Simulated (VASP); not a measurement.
Write the native input for VASP 6.6.1 that does the following.

- Task: single point
- Functional: PBE
- Potentials or basis: VASP PAW PBE potentials, release 64 (Al, Cu)
- Cutoff: 520 eV
- k mesh: 10 × 10 × 10
- Occupations: gaussian, width 0.15 eV
- Spin: no spin polarisation
- Dipole correction: no
- Further INCAR settings: ALGO = Fast; EDIFF = 1e-07; NBANDS = 26

The structure of Al2Cu lies in POSCAR:

```
Al2Cu
1.0
   -3.1169500000      3.1169500000      2.4168500000
    3.1169500000     -3.1169500000      2.4168500000
    3.1169500000      3.1169500000     -2.4168500000
Al Cu
4 2
Direct
    0.1587211657      0.6587211657      0.8174423314
    0.6587211657      0.8412788343      0.5000000000
    0.8412788343      0.3412788343      0.1825576686
    0.3412788343      0.1587211657      0.5000000000
    0.7500000000      0.7500000000      0.0000000000
    0.2500000000      0.2500000000      0.0000000000
```

These files were run (other wordings do the same):

INCAR

```
SYSTEM = Al2Cu
ALGO = Fast
EDIFF = 1E-7
ENCUT = 520
GGA = PE
ISIF = 2
ISMEAR = 0
LASPH = .TRUE.
LCHARG = .FALSE.
LREAL = .FALSE.
LWAVE = .FALSE.
NBANDS = 26
NELM = 100
PREC = Accurate
SIGMA = 0.15
```

KPOINTS

```
k-points
0
G
  10 10 10
  0 0 0
```

Potentials or basis: VASP PAW PBE potentials, release 64 (Al, Cu).

Command:

```console
$ cat potpaw_PBE.64/Al/POTCAR potpaw_PBE.64/Cu/POTCAR > POTCAR
$ mpirun -np 1 vasp_std > vasp.out
```

It gave:

- Pressure: -4.1 GPa
- Largest force: 0.072 eV/Å
- Band gap on the k mesh: zero (bands 17 and 18 overlap by 4.54 eV)

Caveat: the cell stands under tension.

Run time: 9.5 min on 1 thread of Intel(R) Xeon(R) 6975P-C (Granite Rapids), on a shared host, peak memory 0.38 GiB.
